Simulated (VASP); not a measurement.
# Rh (R-3m) in VASP: notebook

The runs below take Rh through single point, with PBEsol.

Everything below comes from runs of VASP 6.6.1. Logs are shortened: lines on timing, memory, paths and dates and some standing lists are left out, and cuts for length are marked.

## Step 1: The cell of the first run

Symmetry: R-3m, No. 166, trigonal system. Conventional cell: a = 2.708 Å, b = 2.708 Å, c = 6.444 Å, α = 90.00°, β = 90.00°, γ = 120.00°. Rh (site symmetry -3m) has 12 Rh at 2.66 to 2.71 Å within 3.5 Å.

## Step 2: Single point, PBEsol

INCAR

```
PREC = Accurate ; ENCUT = 520
EDIFF = 1E-6 ; ISMEAR = 0
SIGMA = 0.1 ; LREAL = F
LASPH = T ; NELM = 60
ALGO = Fast ; ISIF = 2
LWAVE = F ; LCHARG = F
GGA = PS ; ISYM = 0
NBANDS = 14
```

KPOINTS

```
Automatic mesh
0
Gamma
  15 15 16
```

POSCAR

```
Rh
1.0
    2.7083818991      0.0000000000      0.0000000000
   -1.3541909495      2.3455275278      0.0000000000
    1.3541909495      0.7818425093      2.1480763954
Rh
1
Direct
    0.0000000000      0.0000000000      0.0000000000
```

Potentials or basis: VASP PAW PBE potentials, release 64 (Rh_pv).

On the command line:

```bash
$ cat potpaw_PBE.64/Rh_pv/POTCAR > POTCAR
$ mpirun -np 1 vasp_std > vasp.out
```

OUTCAR:

```text
PREC = Accurate
   ENCUT = 520
   EDIFF = 1E-6
   ISMEAR = 0
   LREAL = F
   LASPH = T
   NELM = 60
   ISIF = 2
   GGA = PS
   ISYM = 0

 ion  position               nearest neighbor table
   1  0.000  0.000  0.000-

IMPORTANT INFORMATION: All symmetrisations will be switched off!
NOSYMM: (Re-)initialisation of all symmetry stuff for point group C_1.

----------------------------------------------------------------------------------------

                                     Primitive cell

  volume of cell :      13.6458

  direct lattice vectors                    reciprocal lattice vectors
     2.708381899  0.000000000  0.000000000     0.369224148  0.213171661 -0.310355194
    -1.354190949  2.345527528  0.000000000     0.000000000  0.426343323 -0.155177597
     1.354190949  0.781842509  2.148076395     0.000000000  0.000000000  0.465532791

  length of vectors
     2.708381899  2.708381899  2.656942423     0.527341422  0.453705538  0.465532791

  position of ions in fractional coordinates (direct lattice)
     0.000000000  0.000000000  0.000000000

  ion indices of the primitive-cell ions
   primitive index   ion index
                 1           1

----------------------------------------------------------------------------------------

 KPOINTS: Automatic mesh

Automatic generation of k-mesh.
 Grid dimensions read from file:
 generate k-points for:   15   15   16

 Generating k-lattice:

  Cartesian coordinates                     Fractional coordinates (reciprocal lattice)
     0.024614943  0.014211444 -0.020690346     0.066666667 -0.000000000  0.000000000
     0.000000000  0.028422888 -0.010345173     0.000000000  0.066666667 -0.000000000
     0.000000000  0.000000000  0.029095799     0.000000000  0.000000000  0.062500000

  Length of vectors
     0.035156095  0.030247036  0.029095799

  Shift w.r.t. Gamma in fractional coordinates (k-lattice)
     0.000000000  0.000000000  0.000000000

 -----------------------------------------------------------------------------
|                                                                             |
|           W    W    AA    RRRRR   N    N  II  N    N   GGGG   !!!           |
|           W    W   A  A   R    R  NN   N  II  NN   N  G    G  !!!           |
|           W    W  A    A  R    R  N N  N  II  N N  N  G       !!!           |
|           W WW W  AAAAAA  RRRRR   N  N N  II  N  N N  G  GGG   !            |
|           WW  WW  A    A  R   R   N   NN  II  N   NN  G    G                |
|           W    W  A    A  R    R  N    N  II  N    N   GGGG   !!!           |
|                                                                             |
|     Your reciprocal lattice and k-lattice belong to different lattice       |
|     classes:                                                                |
|                                                                             |
|        The reciprocal lattice is rhombohedral (trigonal),                   |
|        whereas your k-lattice is base-centered monoclinic.                  |
|                                                                             |
|     Results are often still useful ...                                      |
|                                                                             |
 -----------------------------------------------------------------------------

 WARNING: IBZKPT: internal override: KBLOWUP is changed to .FALSE.
      ... skipping the blow-up phase ...

 Subroutine IBZKPT returns following result:
 ===========================================

 Found   1801 irreducible k-points:

 Following reciprocal coordinates:
            Coordinates               Weight
  0.000000  0.000000  0.000000      1.000000
  0.066667  0.000000  0.000000      2.000000
  0.133333  0.000000  0.000000      2.000000
  0.200000  0.000000  0.000000      2.000000
  0.266667  0.000000  0.000000      2.000000
  0.333333  0.000000 -0.000000      2.000000
[... 16 lines left out ...]
 -0.066667  0.066667 -0.000000      2.000000
  0.000000  0.133333 -0.000000      2.000000
 [... further k-points ...]
   k-points           NKPTS =   1801   k-points in BZ     NKDIM =   1801   number of bands    NBANDS=     14
   number of dos      NEDOS =    301   number of ions     NIONS =      1
   total plane-waves  NPLWV =   8000
   dimension x,y,z NGX =    20 NGY =   20 NGZ =   20
   dimension x,y,z NGXF=    40 NGYF=   40 NGZF=   40
   ions per type =               1
   NGX,Y,Z   is equivalent  to a cutoff of  12.28, 12.28, 12.51 a.u.
   NGXF,Y,Z  is equivalent  to a cutoff of  24.55, 24.55, 25.03 a.u.
 SYSTEM =  unknown system
   PREC   = accura    normal or accurate (medium, high low for compatibility)
   ISTART =      0    job   : 0-new  1-cont  2-samecut
   ICHARG =      2    charge: 1-file 2-atom 10-const
   ISPIN  =      1    spin polarized calculation?
   LNONCOLLINEAR =      F non collinear calculations
   LSORBIT =      F    spin-orbit coupling
   LASPH  =      T    aspherical Exc in radial PAW
   ENCUT  =  520.0 eV  38.22 Ry    6.18 a.u.   5.04  5.04  4.94*2*pi/ulx,y,z
   NELM   =     60;   NELMIN=  2; NELMDL= -5     # of ELM steps
   EDIFF  = 0.1E-05   stopping-criterion for ELM
   LREAL  =      F    real-space projection
   EDIFFG = 0.1E-04   stopping-criterion for IOM
   NSW    =      0    number of steps for IOM
   IBRION =     -1    ionic relax: 0-MD 1-quasi-New 2-CG
   NFREE  =      0    steps in history (QN), initial steepest desc. (CG)
   ISIF   =      2    stress and relaxation
   ISYM   =      0    0-nonsym 1-usesym 2-fastsym
   POTIM  = 0.5000    time-step for ionic-motion
   TEBEG  =    0.0;   TEEND  =   0.0 temperature during run
   PSTRESS=    0.0 pullay stress
   NELECT =      15.0000    total number of electrons
   NUPDOWN=      -1.0000    fix difference up-down
   EMIN   =  10.00;   EMAX   =-10.00  energy-range for DOS
   EFERMI =   0.00;   METHOD = LEGACY
   ISMEAR =     0;   SIGMA  =   0.10  broadening in eV -4-tet -1-fermi 0-gaus
   EFERMI_NEDOS =   21; number of points for ismear=-14 and -15
   IALGO  =     68    algorithm
   IMIX   =      4    mixing-type and parameters
     AMIX     =   0.40;   BMIX     =  1.00
     AMIX_MAG =   1.60;   BMIX_MAG =  1.00
  volume/ion in A,a.u.               =      13.65        92.09
  Fermi-wavevector in a.u.,A,eV,Ry     =   1.689553  3.192793 38.839054  2.854590
  Thomas-Fermi vector in A             =   2.771659
   LORBIT       =      0    0 simple, 1 ext, 2 COOP (PROOUT), +10 PAW based schemes
   GGA     = PS    functional components
   LHFCALC =     F    Hartree Fock is set to
   AEXX    =    0.0000 exact exchange contribution
   IVDW    =     0    specifies the selected vdW correction
   LEPSILON=     F    determine dielectric tensor
   LRPA    =     F    only Hartree local field effects (RPA)
 non-spin polarized calculation
 RMM-DIIS sequential band-by-band and
 Gauss-broadening in eV      SIGMA  =   0.10
  energy-cutoff  :      520.00
  volume of cell :       13.65
 maximum number of plane-waves:       380
   NGX =  9   NGY =  9   NGZ =  9

 number of electron      15.0000004 magnetization

 Free energy of the ion-electron system (eV)
  ---------------------------------------------------
  ext. energy  EPLUGINS =         0.00000000
  ---------------------------------------------------
  free energy    TOTEN  =        -8.12989489 eV

  energy without entropy =       -8.12280992  energy(sigma->0) =       -8.12635241

 E-fermi :  11.8965     XC(G=0): -14.2664

 val. band max:       11.8955734901   @ k =   0.2667   0.4667   0.1250
 cond. band min:      11.8967893341   @ k =  -0.4000   0.3333   0.2500
 fundamental gap:      0.0012158441
 Fermi energy:        11.8965215915

 k-point     1 :       0.0000    0.0000    0.0000
  band No.  band energies     occupation
      1     -34.4632      2.00000
      2     -34.4606      2.00000
      3     -34.4489      2.00000
      4       3.7845      2.00000
      5       8.6241      2.00000
      6       8.6251      2.00000
      7       9.0031      2.00000
      8      10.9090      2.00000
      9      10.9103      2.00000
     10      27.8112      0.00000
     11      32.2300      0.00000
     12      33.0149      0.00000
     13      33.0156      0.00000
     14      33.9609      0.00000

 k-point     2 :       0.0667    0.0000    0.0000
  band No.  band energies     occupation
      1     -34.4904      2.00000
      2     -34.4758      2.00000
      3     -34.4639      2.00000
      4       4.0253      2.00000
      5       8.5312      2.00000
      6       8.7519      2.00000
      7       9.0566      2.00000
      8      10.7379      2.00000
      9      10.9686      2.00000
     10      28.1675      0.00000
     11      32.2215      0.00000
     12      32.4965      0.00000
     13      33.0471      0.00000
     14      33.7926      0.00000

 k-point     3 :       0.1333    0.0000    0.0000
  band No.  band energies     occupation
      1     -34.5826      2.00000
      2     -34.5113      2.00000
      3     -34.4973      2.00000
      4       4.7016      2.00000
      5       8.1458      2.00000
      6       9.1294      2.00000
      7       9.3654      2.00000
      8      10.2997      2.00000
      9      11.1399      2.00000
     10      29.1555      0.00000
     11      31.4785      0.00000
     12      32.2349      0.00000
     13      32.8777      0.00000
     14      33.5691      0.00000
[... 324 lines left out ...]
 k-point    23 :      -0.0667    0.0667   -0.0000
  band No.  band energies     occupation
      1     -34.4945      2.00000
      2     -34.4651      2.00000
      3     -34.4549      2.00000
      4       3.9621      2.00000
      5       8.5687      2.00000
      6       8.6835      2.00000
      7       9.0560      2.00000
      8      10.8742      2.00000
      9      10.8754      2.00000
     10      28.0640      0.00000
     11      32.1415      0.00000
     12      32.2519      0.00000
     13      33.2891      0.00000
     14      34.1398      0.00000

 k-point    24 :       0.0000    0.1333   -0.0000
  band No.  band energies     occupation
      1     -34.5875      2.00000
      2     -34.4759      2.00000
      3     -34.4685      2.00000
      4       4.4595      2.00000
      5       8.4209      2.00000
      6       8.8215      2.00000
      7       9.2114      2.00000
      8      10.8163      2.00000
      9      10.8207      2.00000
     10      28.6889      0.00000
     11      30.3983      0.00000
     12      32.2323      0.00000
     13      34.0744      0.00000
     14      34.8309      0.00000

 [... further k-points ...]
[... 5 lines left out ...]
  --------------------------------------------------------------------------------------
  -------------------------------------------------------------------------------------
  Total       -0.5845625     -0.5860236      0.4373418      0.0012692     -0.0012321     -0.0021341
  in kB      -68.6343238    -68.8058783     51.3489371      0.1490177     -0.1446610     -0.2505698
  external PRESSURE =     -28.6970883 kB  Pullay stress =       0.0000000 kB

 VOLUME and BASIS-vectors are now :
 -----------------------------------------------------------------------------
  energy-cutoff  :      520.00
  volume of cell :       13.65
      direct lattice vectors                 reciprocal lattice vectors
     2.708381899  0.000000000  0.000000000     0.369224148  0.213171661 -0.310355194
    -1.354190949  2.345527528  0.000000000     0.000000000  0.426343323 -0.155177597
     1.354190949  0.781842509  2.148076395     0.000000000  0.000000000  0.465532791

 POSITION                                       TOTAL-FORCE (eV/Angst)
 -----------------------------------------------------------------------------------
      0.00000      0.00000      0.00000         0.000000     -0.000000      0.000000
 -----------------------------------------------------------------------------------
    total drift:                                0.000000     -0.000000      0.000000

  FREE ENERGIE OF THE ION-ELECTRON SYSTEM (eV)
  ---------------------------------------------------
  free  energy   TOTEN  =        -8.1298948900 eV

  energy  without entropy=       -8.1228099220  energy(sigma->0) =       -8.12635241
```

Wall time 1.7 min (1 thread of Intel Xeon 6975P-C (Granite Rapids), shared host); peak memory 0.4 GiB.

Results:

```yaml
Free_energy: -8.1299 eV
Pressure: -2.9 GPa
Band_gap_on_the_k_mesh: zero (an odd number of electrons rules out a gap without spin polarisation)
```

Levels at points of the mesh, in eV from the Fermi level:
```tsv
k point	band 4	band 5	band 6	band 7	band 8	band 9	band 10	band 11
(0.00, 0.00, 0.00)	-8.11	-3.27	-3.27	-2.89	-0.99	-0.99	15.91	20.33
(0.00, 0.00, 0.50)	-6.23	-3.26	-3.26	0.65	0.66	0.95	9.11	15.19
```

Caveat: the stress differs along the axes, from -7 to 5 GPa; the PAW data sets were made with another functional, which shifts forces and pressure a little.

## Step 3: Single point, PBEsol

This run uses another cell than the first one, of 13.77 Å³/atom.

INCAR

```
PREC = Accurate ; ENCUT = 520
EDIFF = 1E-6 ; ISMEAR = 0
SIGMA = 0.1 ; LREAL = F
LASPH = T ; NELM = 80
ALGO = Fast ; ISIF = 2
LWAVE = F ; LCHARG = F
GGA = PS ; NBANDS = 14
ISYM = 0
```

KPOINTS is that of step 2.

POSCAR

```
Rh
1.0
    2.7083818970     -0.0000000013     -0.0001081884
   -1.3541909495      2.3455275278      0.0000000000
    1.3541051415      0.7817929680      2.1679932134
Rh
1
Direct
    0.0000000000      0.0000000000      0.0000000000
```

Potentials or basis: VASP PAW PBE potentials, release 64 (Rh_pv).

On the command line:

```bash
$ cat potpaw_PBE.64/Rh_pv/POTCAR > POTCAR
$ mpirun -np 1 vasp_std > vasp.out
```

OUTCAR:

```text
PREC = Accurate
   ENCUT = 520
   EDIFF = 1E-6
   ISMEAR = 0
   LREAL = F
   LASPH = T
   NELM = 80
   ISIF = 2
   GGA = PS
   ISYM = 0

 ion  position               nearest neighbor table
   1  0.000  0.000  0.000-

IMPORTANT INFORMATION: All symmetrisations will be switched off!
NOSYMM: (Re-)initialisation of all symmetry stuff for point group C_1.

----------------------------------------------------------------------------------------

                                     Primitive cell

  volume of cell :      13.7728

  direct lattice vectors                    reciprocal lattice vectors
     2.708381897 -0.000000001 -0.000108188     0.369211866  0.213164570 -0.307474324
    -1.354190949  2.345527528  0.000000000    -0.000006141  0.426339777 -0.153737162
     1.354105142  0.781792968  2.167993213     0.000018425  0.000010637  0.461240713

  length of vectors
     2.708381899  2.708381899  2.673012449     0.525639607  0.453211563  0.461240713

  position of ions in fractional coordinates (direct lattice)
     0.000000000  0.000000000  0.000000000

  ion indices of the primitive-cell ions
   primitive index   ion index
                 1           1

[... 125 lines left out ...]
 Fermi energy:        11.7273285831

 k-point     1 :       0.0000    0.0000    0.0000
  band No.  band energies     occupation
      1     -34.6186      2.00000
      2     -34.6158      2.00000
      3     -34.6068      2.00000
      4       3.6821      2.00000
      5       8.5441      2.00000
      6       8.5452      2.00000
      7       8.7961      2.00000
      8      10.7444      2.00000
      9      10.7449      2.00000
     10      27.6530      0.00000
     11      32.0840      0.00000
     12      32.8923      0.00000
     13      32.8930      0.00000
     14      33.5320      0.00000
[... 377 lines left out ...]
      1     -34.7397      2.00000
      2     -34.6316      2.00000
      3     -34.6253      2.00000
      4       4.3548      2.00000
      5       8.3253      2.00000
      6       8.7523      2.00000
      7       9.0116      2.00000
      8      10.6494      2.00000
      9      10.6527      2.00000
     10      28.5245      0.00000
     11      30.2230      0.00000
     12      32.0861      0.00000
     13      33.9238      0.00000
     14      34.4350      0.00000

 [... further k-points ...]
[... 5 lines left out ...]
  --------------------------------------------------------------------------------------
  -------------------------------------------------------------------------------------
  Total       -0.7061215     -0.7099014     -0.0209602      0.0032773     -0.0000162     -0.0000287
  in kB      -82.1423684    -82.5820750     -2.4382771      0.3812402     -0.0018861     -0.0033366
  external PRESSURE =     -55.7209068 kB  Pullay stress =       0.0000000 kB

 VOLUME and BASIS-vectors are now :
 -----------------------------------------------------------------------------
  energy-cutoff  :      520.00
  volume of cell :       13.77
      direct lattice vectors                 reciprocal lattice vectors
     2.708381897 -0.000000001 -0.000108188     0.369211866  0.213164570 -0.307474324
    -1.354190949  2.345527528  0.000000000    -0.000006141  0.426339777 -0.153737162
     1.354105142  0.781792968  2.167993213     0.000018425  0.000010637  0.461240713

 POSITION                                       TOTAL-FORCE (eV/Angst)
 -----------------------------------------------------------------------------------
      0.00000      0.00000      0.00000         0.000000     -0.000000      0.000000
 -----------------------------------------------------------------------------------
    total drift:                                0.000000     -0.000000      0.000000

  FREE ENERGIE OF THE ION-ELECTRON SYSTEM (eV)
  ---------------------------------------------------
  free  energy   TOTEN  =        -8.1319591144 eV

  energy  without entropy=       -8.1248097565  energy(sigma->0) =       -8.12838444
```

stdout:

```text
POSCAR found type information on POSCAR Rh
 POSCAR found :  1 types and       1 ions
 scaLAPACK will be used
 -----------------------------------------------------------------------------
|                                                                             |
|                                                                             |
|     You enforced a specific xc type in the INCAR file but a different       |
|     I HOPE YOU KNOW WHAT YOU ARE DOING!                                     |
|                                                                             |
 -----------------------------------------------------------------------------

 LDA part: xc-table for (Slater+PW92), standard interpolation
 POSCAR, INCAR and KPOINTS ok, starting setup
 FFT: planning ... GRIDC
 FFT: planning ... GRID_SOFT
 FFT: planning ... GRID
 WAVECAR not read
 entering main loop
WARNING in EDDRMM: call to ZHEGV failed, returncode =   8  4     13
WARNING in EDDRMM: call to ZHEGV failed, returncode =   6  3     13
WARNING in EDDRMM: call to ZHEGV failed, returncode =   8  4     12
```

It took 1.7 min on 1 thread of Intel Xeon 6975P-C (Granite Rapids), shared host; peak memory 0.39 GiB.

Results:

```yaml
Free_energy: -8.1320 eV
Pressure: -5.6 GPa
Band_gap_on_the_k_mesh: zero (an odd number of electrons rules out a gap without spin polarisation)
```

Caveat: the stress differs along the axes, from -8 to -0 GPa; the PAW data sets were made with another functional, which shifts forces and pressure a little.
